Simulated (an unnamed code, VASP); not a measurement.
# BaW in VASP and in the unnamed code

```
Ba W
1.0
     5.35555    0.00000    0.00000
    -2.67777    4.63804    0.00000
     0.00000    0.00000    6.36584
Ba W
3 3
Direct
  0.69415 0.00000 0.66667
  0.00000 0.69415 0.33333
  0.30585 0.30585 0.00000
  0.57635 0.00000 0.16667
  0.00000 0.57635 0.83333
  0.42365 0.42365 0.50000
```

Alike in both runs: task relaxation of cell and atoms; functional PBE; k mesh 6 × 6 × 4; occupations gaussian, width 0.1 eV; no spin polarisation.

|  | VASP | unnamed code |
| --- | --- | --- |
| version | VASP 6.6.1 | unnamed code |
| potentials or method | VASP PAW PBE potentials, release 64 (Ba_sv, W_sv) | scalar-relativistic, plane waves, PAW |
| plane-wave cutoff (eV) | 600 | 420 |
| valence electrons in the cell | 72 | 72 |

The unnamed code gave:

- gap on the k mesh at the Fermi level, each at its own relaxed structure (eV): none
- relaxed volume (Å³/atom): 26.66
- relaxed length of the cell vector where the two differ most in proportion (Å): 6.377

Task: What did VASP give for the same quantities?

Result: gap on the k mesh at the Fermi level, each at its own relaxed structure (eV): none; relaxed volume (Å³/atom): 27.60; relaxed length of the cell vector where the two differ most in proportion (Å): 6.459.

A gap of «none» marks a metal or a gap that the smearing closes.

Neither program's run includes spin-orbit coupling.

How long it took:

- unnamed code: 59 s of wall time on 1 thread of an Arm Neoverse V2, started by `dft run input.yaml --threads 1 --pin off --max-ram 2560MiB --backend cpu --events-out ev --progress --plain --runs-dir out`.

Each run was timed once on a shared host, so it is rough. The unnamed code's time covers its whole relaxation, of 4 steps. The unnamed code was a development build. These times show the scale of the cost.
